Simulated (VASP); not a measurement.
# MoS (Fm-3m) in VASP: a series of runs

MoS is run at these levels: PBEsol; tasks: single point.

All numbers are computed with VASP 6.6.1; they aren't measurements. Logs are shortened: lines on timing, memory, paths and dates and some standing lists are left out, and cuts for length are marked.

### 1 The cell of the first run

The structure is cubic, space group Fm-3m (No. 225). The conventional cell has a = 5.326 Å, b = 5.326 Å, c = 5.326 Å, α = 90.00°, β = 90.00°, γ = 90.00°. Within 3.5 Å of S (site symmetry m-3m) lie 6 Mo at 2.66 Å. Within 3.5 Å of Mo (site symmetry m-3m) lie 6 S at 2.66 Å.

### 2 Single point, PBEsol, collinear spin

The input, INCAR:

```
SYSTEM = MoS
  PREC = Accurate
  ENCUT = 500
  EDIFF = 1E-6
  ISMEAR = -1
  SIGMA = 0.0783
  LREAL = .FALSE.
  LASPH = .TRUE.
  NELM = 200
  ALGO = Normal
  ISIF = 2
  LWAVE = .FALSE.
  LCHARG = .TRUE.
  ISPIN = 2
  MAGMOM = 0.2 0.2
  LORBIT = 11
  LMAXMIX = 4
  GGA = PS
  LELF = .TRUE.
  LVHAR = .TRUE.
  NBANDS = 21
  GGA_COMPAT = .FALSE.
```

The input, KPOINTS:

```
regular mesh
0
G
  9 9 9
  0 0 0
```

The input, POSCAR:

```
MoS
1.0
    0.0000000000      2.6629582900      2.6629582900
    2.6629582900      0.0000000000      2.6629582900
    2.6629582900      2.6629582900      0.0000000000
S Mo
1 1
Direct
    0.5000000000      0.5000000000      0.5000000000
    0.0000000000      0.0000000000      0.0000000000
```

Potentials or basis: VASP PAW PBE potentials, release 64 (S, Mo_sv).

The run is started by

```sh
cat potpaw_PBE.64/S/POTCAR potpaw_PBE.64/Mo_sv/POTCAR > POTCAR
mpirun -np 1 vasp_std > vasp.out
```

OUTCAR:

```text
SYSTEM = MoS
   PREC = Accurate
   ENCUT = 500
   EDIFF = 1E-6
   ISMEAR = -1
   LREAL = .FALSE.
   LASPH = .TRUE.
   NELM = 200
   ISIF = 2
   ISPIN = 2
   LORBIT = 11
   GGA = PS

 ion  position               nearest neighbor table
   1  0.500  0.500  0.500-   2 2.66   2 2.66   2 2.66   2 2.66   2 2.66   2 2.66
   2  0.000  0.000  0.000-   1 2.66   1 2.66   1 2.66   1 2.66   1 2.66   1 2.66

  LATTYP: Found a face centered cubic cell.
 ALAT       =     5.3259165800

  Lattice vectors:

 A1 = (   0.0000000000,   2.6629582900,   2.6629582900)
 A2 = (   2.6629582900,   0.0000000000,   2.6629582900)
 A3 = (   2.6629582900,   2.6629582900,   0.0000000000)

Analysis of symmetry for initial positions (statically):
=====================================================================
 Subroutine PRICEL returns:
 Original cell was already a primitive cell.

 Routine SETGRP: Setting up the symmetry group for a
 face centered cubic supercell.

 Subroutine GETGRP returns: Found 48 space group operations
 (whereof 48 operations were pure point group operations)
 out of a pool of 48 trial point group operations.

The static configuration has the point symmetry O_h .

Analysis of symmetry for dynamics (positions and initial velocities):
=====================================================================
 Subroutine PRICEL returns:
 Original cell was already a primitive cell.

 Routine SETGRP: Setting up the symmetry group for a
 face centered cubic supercell.

 Subroutine GETGRP returns: Found 48 space group operations
 (whereof 48 operations were pure point group operations)
 out of a pool of 48 trial point group operations.

The dynamic configuration has the point symmetry O_h .

Analysis of structural, dynamic, and magnetic symmetry:
=====================================================================
 Subroutine PRICEL returns:
 Original cell was already a primitive cell.

 Routine SETGRP: Setting up the symmetry group for a
 face centered cubic supercell.

 Subroutine GETGRP returns: Found 48 space group operations
 (whereof 48 operations were pure point group operations)
 out of a pool of 48 trial point group operations.

The overall configuration has the point symmetry O_h .

 Subroutine INISYM returns: Found 48 space group operations
 (whereof 48 operations are pure point group operations),
 and found     1 'primitive' translations

----------------------------------------------------------------------------------------

                                     Primitive cell

  volume of cell :      37.7679

  direct lattice vectors                    reciprocal lattice vectors
     0.000000000  2.662958290  2.662958290    -0.187761108  0.187761108  0.187761108
     2.662958290  0.000000000  2.662958290     0.187761108 -0.187761108  0.187761108
     2.662958290  2.662958290  0.000000000     0.187761108  0.187761108 -0.187761108

  length of vectors
     3.765991730  3.765991730  3.765991730     0.325211779  0.325211779  0.325211779

  position of ions in fractional coordinates (direct lattice)
     0.500000000  0.500000000  0.500000000
     0.000000000  0.000000000  0.000000000

  ion indices of the primitive-cell ions
   primitive index   ion index
                 1           1
                 2           2

----------------------------------------------------------------------------------------

 KPOINTS: regular mesh

Automatic generation of k-mesh.
 Grid dimensions read from file:
 generate k-points for:    9    9    9

 Generating k-lattice:

  Cartesian coordinates                     Fractional coordinates (reciprocal lattice)
    -0.020862345  0.020862345  0.020862345     0.111111111  0.000000000  0.000000000
     0.020862345 -0.020862345  0.020862345     0.000000000  0.111111111  0.000000000
     0.020862345  0.020862345 -0.020862345     0.000000000  0.000000000  0.111111111

  Length of vectors
     0.036134642  0.036134642  0.036134642

  Shift w.r.t. Gamma in fractional coordinates (k-lattice)
     0.000000000  0.000000000  0.000000000

 Subroutine IBZKPT returns following result:
 ===========================================

 Found     35 irreducible k-points:

 Following reciprocal coordinates:
            Coordinates               Weight
  0.000000  0.000000  0.000000      1.000000
  0.111111  0.000000  0.000000      8.000000
  0.222222  0.000000  0.000000      8.000000
  0.333333  0.000000  0.000000      8.000000
  0.444444  0.000000  0.000000      8.000000
  0.111111  0.111111  0.000000      6.000000
[... 16 lines left out ...]
 -0.333333  0.333333  0.000000     12.000000
  0.444444  0.444444  0.000000      6.000000
 [... further k-points ...]
   k-points           NKPTS =     35   k-points in BZ     NKDIM =     35   number of bands    NBANDS=     21
   number of dos      NEDOS =    301   number of ions     NIONS =      2
   total plane-waves  NPLWV =  21952
   dimension x,y,z NGX =    28 NGY =   28 NGZ =   28
   dimension x,y,z NGXF=    56 NGYF=   56 NGZF=   56
   ions per type =               1   1
   NGX,Y,Z   is equivalent  to a cutoff of  12.36, 12.36, 12.36 a.u.
   NGXF,Y,Z  is equivalent  to a cutoff of  24.72, 24.72, 24.72 a.u.
 SYSTEM =  MoS
   PREC   = accura    normal or accurate (medium, high low for compatibility)
   ISTART =      0    job   : 0-new  1-cont  2-samecut
   ICHARG =      2    charge: 1-file 2-atom 10-const
   ISPIN  =      2    spin polarized calculation?
   LNONCOLLINEAR =      F non collinear calculations
   LSORBIT =      F    spin-orbit coupling
   LASPH  =      T    aspherical Exc in radial PAW
   ENCUT  =  500.0 eV  36.75 Ry    6.06 a.u.   6.87  6.87  6.87*2*pi/ulx,y,z
   NELM   =    200;   NELMIN=  2; NELMDL= -5     # of ELM steps
   EDIFF  = 0.1E-05   stopping-criterion for ELM
   LREAL  =      F    real-space projection
   EDIFFG = 0.1E-04   stopping-criterion for IOM
   NSW    =      0    number of steps for IOM
   IBRION =     -1    ionic relax: 0-MD 1-quasi-New 2-CG
   NFREE  =      0    steps in history (QN), initial steepest desc. (CG)
   ISIF   =      2    stress and relaxation
   ISYM   =      2    0-nonsym 1-usesym 2-fastsym
   POTIM  = 0.5000    time-step for ionic-motion
   TEBEG  =    0.0;   TEEND  =   0.0 temperature during run
   PSTRESS=    0.0 pullay stress
   NELECT =      20.0000    total number of electrons
   NUPDOWN=      -1.0000    fix difference up-down
   EMIN   =  10.00;   EMAX   =-10.00  energy-range for DOS
   EFERMI =   0.00;   METHOD = LEGACY
   ISMEAR =    -1;   SIGMA  =   0.08  broadening in eV -4-tet -1-fermi 0-gaus
   EFERMI_NEDOS =   21; number of points for ismear=-14 and -15
   IALGO  =     38    algorithm
   IMIX   =      4    mixing-type and parameters
     AMIX     =   0.40;   BMIX     =  1.00
     AMIX_MAG =   1.60;   BMIX_MAG =  1.00
  volume/ion in A,a.u.               =      18.88       127.44
  Fermi-wavevector in a.u.,A,eV,Ry     =   1.324475  2.502895 23.867807  1.754234
  Thomas-Fermi vector in A             =   2.454007
   LORBIT       =     11    0 simple, 1 ext, 2 COOP (PROOUT), +10 PAW based schemes
   GGA     = PS    functional components
   LHFCALC =     F    Hartree Fock is set to
   AEXX    =    0.0000 exact exchange contribution
   IVDW    =     0    specifies the selected vdW correction
   LEPSILON=     F    determine dielectric tensor
   LRPA    =     F    only Hartree local field effects (RPA)
 spin polarized calculation
  energy-cutoff  :      500.00
  volume of cell :       37.77
 maximum number of plane-waves:       969
   NGX = 13   NGY = 13   NGZ = 13

 number of electron      19.9999998 magnetization      -0.0248936

 number of electron      19.9999998 magnetization       0.0013315

 Free energy of the ion-electron system (eV)
  ---------------------------------------------------
  ext. energy  EPLUGINS =         0.00000000
  ---------------------------------------------------
  free energy    TOTEN  =       -15.11410168 eV

  energy without entropy =      -15.03669587  energy(sigma->0) =      -15.07539878

 E-fermi :   8.4083     XC(G=0): -11.3472

 val. band max:        8.3884835054   @ k =  -0.4444   0.2222   0.1111
 cond. band min:       8.4207536618   @ k =  -0.3333   0.3333   0.0000
 fundamental gap:      0.0322701564
 Fermi energy:         8.4082855010

 spin component 1

 k-point     1 :       0.0000    0.0000    0.0000
  band No.  band energies     occupation
      1     -52.9813      1.00000
      2     -27.0486      1.00000
      3     -27.0486      1.00000
      4     -27.0486      1.00000
      5      -6.5022      1.00000
      6       5.7364      1.00000
[... 13 lines left out ...]
     20      23.2315      0.00000
     21      23.2315      0.00000
[... 529 lines left out ...]
 k-point    24 :       0.4444    0.4444    0.0000
  band No.  band energies     occupation
      1     -52.9748      1.00000
      2     -27.1168      1.00000
      3     -27.0766      1.00000
      4     -27.0766      1.00000
      5      -5.5573      1.00000
      6       2.5761      1.00000
[... 13 lines left out ...]
     20      22.5447      0.00000
     21      23.9409      0.00000

 [... further k-points ...]

 spin component 2

 k-point     1 :       0.0000    0.0000    0.0000
  band No.  band energies     occupation
      1     -52.9806      1.00000
      2     -27.0478      1.00000
      3     -27.0478      1.00000
      4     -27.0478      1.00000
      5      -6.5021      1.00000
      6       5.7365      1.00000
[... 13 lines left out ...]
     20      23.2321      0.00000
     21      23.2321      0.00000
[... 529 lines left out ...]
 k-point    24 :       0.4444    0.4444    0.0000
  band No.  band energies     occupation
      1     -52.9740      1.00000
      2     -27.1159      1.00000
      3     -27.0758      1.00000
      4     -27.0758      1.00000
      5      -5.5572      1.00000
      6       2.5762      1.00000
[... 13 lines left out ...]
     20      22.5449      0.00000
     21      23.9413      0.00000

 [... further k-points ...]

------------------------ aborting loop because EDIFF is reached ----------------------------------------

  FORCE on cell =-STRESS in cart. coord.  units (eV):
  Direction    XX          YY          ZZ          XY          YZ          ZX
  --------------------------------------------------------------------------------------
  -------------------------------------------------------------------------------------
  Total       -6.2895544     -6.2895544     -6.2895544      0.0000000     -0.0000000      0.0000000
  in kB     -266.8132384   -266.8132384   -266.8132384      0.0000000     -0.0000000      0.0000000
  external PRESSURE =    -266.8132384 kB  Pullay stress =       0.0000000 kB

 VOLUME and BASIS-vectors are now :
 -----------------------------------------------------------------------------
  energy-cutoff  :      500.00
  volume of cell :       37.77
      direct lattice vectors                 reciprocal lattice vectors
     0.000000000  2.662958290  2.662958290    -0.187761108  0.187761108  0.187761108
     2.662958290  0.000000000  2.662958290     0.187761108 -0.187761108  0.187761108
     2.662958290  2.662958290  0.000000000     0.187761108  0.187761108 -0.187761108

 POSITION                                       TOTAL-FORCE (eV/Angst)
 -----------------------------------------------------------------------------------
      2.66296      2.66296      2.66296        -0.000000      0.000000     -0.000000
      0.00000      0.00000      0.00000         0.000000     -0.000000      0.000000
 -----------------------------------------------------------------------------------
    total drift:                               -0.000000      0.000000      0.000000

  FREE ENERGIE OF THE ION-ELECTRON SYSTEM (eV)
  ---------------------------------------------------
  free  energy   TOTEN  =       -15.1141016818 eV

  energy  without entropy=      -15.0366958694  energy(sigma->0) =      -15.07539878

 total charge

# of ion       s       p       d       tot
------------------------------------------
    1        1.308   2.284   0.000   3.591
    2        2.177   6.060   3.855  12.091
--------------------------------------------------
tot          3.484   8.344   3.855  15.683

 magnetization (x)

# of ion       s       p       d       tot
------------------------------------------
    1        0.000  -0.000   0.000   0.000
    2        0.000   0.000   0.001   0.001
--------------------------------------------------
tot          0.000   0.000   0.001   0.001
```

Wall time 92 s (1 thread of Intel Xeon 8481C, shared host); peak memory 0.19 GiB.

What came out:

* Free energy: -15.1141 eV
* Pressure: -26.7 GPa
* Band gap on the k mesh: zero (filled and empty bands overlap)
* Net moment: 0.00 μB per cell
* Valence electrons inside the program's atomic spheres: S 3.59; Mo 12.09

Caveat: the cell stands under tension; the PAW data sets were made with another functional, which shifts forces and pressure a little.

### 3 Single point, PBEsol

The input, INCAR:

```
ALGO     = Normal         # electronic algorithm
EDIFF    = 1E-6           # SCF threshold, eV
ENCUT    = 500            # plane-wave cutoff, eV
GGA      = PS             # functional
GGA_COMPAT= F            
ISIF     = 2              # what is computed and relaxed
ISMEAR   = -1             # smearing method
LASPH    = T              # aspherical terms in the spheres
LCHARG   = T              # write CHGCAR
LELF     = T              # ELF
LREAL    = F              # projectors in reciprocal space
LVHAR    = T            
LWAVE    = F              # write WAVECAR
NBANDS   = 17             # bands
NELM     = 120            # most SCF steps
PREC     = Accurate       # precision mode
SIGMA    = 0.0783         # smearing width, eV
```

The input, KPOINTS:

```
k-points
0
Gamma
  6 6 6
```

POSCAR is that of step 2.

Potentials or basis: VASP PAW PBE potentials, release 64 (S, Mo_sv).

The run is started by

```sh
cat potpaw_PBE.64/S/POTCAR potpaw_PBE.64/Mo_sv/POTCAR > POTCAR
mpirun -np 1 vasp_std > vasp.out
```

OUTCAR:

```text
EDIFF = 1E-6
   ENCUT = 500
   GGA = PS
   ISIF = 2
   ISMEAR = -1
   LASPH = T
   LREAL = F
   NELM = 120
   PREC = Accurate

 ion  position               nearest neighbor table
   1  0.500  0.500  0.500-   2 2.66   2 2.66   2 2.66   2 2.66   2 2.66   2 2.66
   2  0.000  0.000  0.000-   1 2.66   1 2.66   1 2.66   1 2.66   1 2.66   1 2.66

  LATTYP: Found a face centered cubic cell.
 ALAT       =     5.3259165800

  Lattice vectors:

 A1 = (   0.0000000000,   2.6629582900,   2.6629582900)
 A2 = (   2.6629582900,   0.0000000000,   2.6629582900)
 A3 = (   2.6629582900,   2.6629582900,   0.0000000000)

Analysis of symmetry for initial positions (statically):
=====================================================================
 Subroutine PRICEL returns:
 Original cell was already a primitive cell.

 Routine SETGRP: Setting up the symmetry group for a
 face centered cubic supercell.

 Subroutine GETGRP returns: Found 48 space group operations
 (whereof 48 operations were pure point group operations)
[... 149 lines left out ...]
  ---------------------------------------------------
  free energy    TOTEN  =       -15.10756940 eV

  energy without entropy =      -15.02938996  energy(sigma->0) =      -15.06847968

 E-fermi :   8.4251     XC(G=0): -11.3498

 val. band max:        8.4193059163   @ k =   0.5000   0.0000   0.0000
 cond. band min:       8.4832479894   @ k =   0.3333   0.1667   0.0000
 fundamental gap:      0.0639420731
 Fermi energy:         8.4251195492

 k-point     1 :       0.0000    0.0000    0.0000
  band No.  band energies     occupation
      1     -52.9949      2.00000
      2     -27.0611      2.00000
      3     -27.0611      2.00000
      4     -27.0611      2.00000
      5      -6.5099      2.00000
      6       5.7280      2.00000
[... 297 lines left out ...]
      4     -27.0912      2.00000
      5      -5.4238      2.00000
      6       2.8259      2.00000
[... 9 lines left out ...]
     16      16.4155      0.00000
     17      18.0173      0.00000

------------------------ aborting loop because EDIFF is reached ----------------------------------------

  FORCE on cell =-STRESS in cart. coord.  units (eV):
  Direction    XX          YY          ZZ          XY          YZ          ZX
  --------------------------------------------------------------------------------------
  -------------------------------------------------------------------------------------
  Total       -6.2773097     -6.2773097     -6.2773097      0.0000000      0.0000000     -0.0000000
  in kB     -266.2937975   -266.2937975   -266.2937975      0.0000000      0.0000000     -0.0000000
  external PRESSURE =    -266.2937975 kB  Pullay stress =       0.0000000 kB

 VOLUME and BASIS-vectors are now :
 -----------------------------------------------------------------------------
  energy-cutoff  :      500.00
  volume of cell :       37.77
      direct lattice vectors                 reciprocal lattice vectors
     0.000000000  2.662958290  2.662958290    -0.187761108  0.187761108  0.187761108
     2.662958290  0.000000000  2.662958290     0.187761108 -0.187761108  0.187761108
     2.662958290  2.662958290  0.000000000     0.187761108  0.187761108 -0.187761108

 POSITION                                       TOTAL-FORCE (eV/Angst)
 -----------------------------------------------------------------------------------
      2.66296      2.66296      2.66296         0.000000      0.000000     -0.000000
      0.00000      0.00000      0.00000         0.000000      0.000000      0.000000
 -----------------------------------------------------------------------------------
    total drift:                               -0.000000      0.000000      0.000000

  FREE ENERGIE OF THE ION-ELECTRON SYSTEM (eV)
  ---------------------------------------------------
  free  energy   TOTEN  =       -15.1075694014 eV

  energy  without entropy=      -15.0293899584  energy(sigma->0) =      -15.06847968
```

Wall time 8.8 s (1 thread of Intel Xeon (Emerald Rapids), shared host); peak memory 0.16 GiB.

Results:

| Quantity | Value |
| --- | --- |
| Free energy | -15.1076 eV |
| Pressure | -26.6 GPa |
| Band gap on the k mesh | zero (bands 10 and 11 overlap by 1.80 eV) |

Levels at points of the mesh, in eV from the Fermi level:
| k point | band 7 | band 8 | band 9 | band 10 | band 11 | band 12 | band 13 | band 14 |
| --- | --- | --- | --- | --- | --- | --- | --- | --- |
| (0.00, 0.00, 0.00) | -2.70 | -2.70 | -1.65 | -1.65 | -1.65 | -1.39 | -1.39 | 1.73 |
| (0.50, 0.00, 0.00) | -5.18 | -5.18 | -0.01 | -0.01 | 0.44 | 2.58 | 3.53 | 3.53 |
| (0.50, 0.50, 0.00) | -3.83 | -3.83 | -3.03 | -0.66 | 0.49 | 0.49 | 1.05 | 2.28 |

Caveat: the cell stands under tension; the PAW data sets were made with another functional, which shifts forces and pressure a little.

The gap in the log of VASP goes by the Fermi energy; the results here count the filled bands.